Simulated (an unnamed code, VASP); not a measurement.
**Two plane-wave programs on ZnO**

```
Zn O
1.0
     3.54183    0.00000    0.00000
    -1.77092    3.06732    0.00000
     0.00000    0.00000    5.71658
Zn O
2 2
Cartesian
  0.0000 2.0449 0.0086
  1.7709 1.0224 2.8669
  0.0000 2.0449 2.1757
  1.7709 1.0224 5.0340
```

Change from the starting cell: strain +0.080 along x and y, +0.080 along z, atoms carried along.

Alike in both runs: task single point; functional PBE; k mesh 12 × 12 × 6; occupations gaussian, width 0.05 eV; no spin polarisation.

|  | VASP | unnamed code |
| --- | --- | --- |
| version | VASP 6.6.1 | unnamed code |
| potentials or method | VASP PAW PBE potentials, release 64 (Zn, O) | scalar-relativistic, plane waves, PAW |
| plane-wave cutoff (eV) | 520 | 420 |
| valence electrons in the cell | 36 | 36 |

The unnamed code gave:

- gap on the k mesh at the Fermi level (eV): 0.38
- least direct gap on the mesh (eV): 0.38
- pressure (GPa): -17.8
- traceless stress, the component that is largest in VASP (GPa): 0.16

Problem. Which values does VASP return?

Solution. gap on the k mesh at the Fermi level (eV): 0.36; least direct gap on the mesh (eV): 0.36; pressure (GPa): -17.5; traceless stress, the component that is largest in VASP (GPa): 0.16.

How long it took:

- unnamed code: 7.9 s of wall time on 2 threads of an Arm Neoverse V1, started by `dft run input.yaml --threads 2 --pin off --max-ram 5120MiB --backend cpu --events-out ev --progress --plain --runs-dir out`.

Each time is that of a single run on a host shared with other jobs, which can slow it. A run may also have computed things that aren't shown. The unnamed code was a development build.
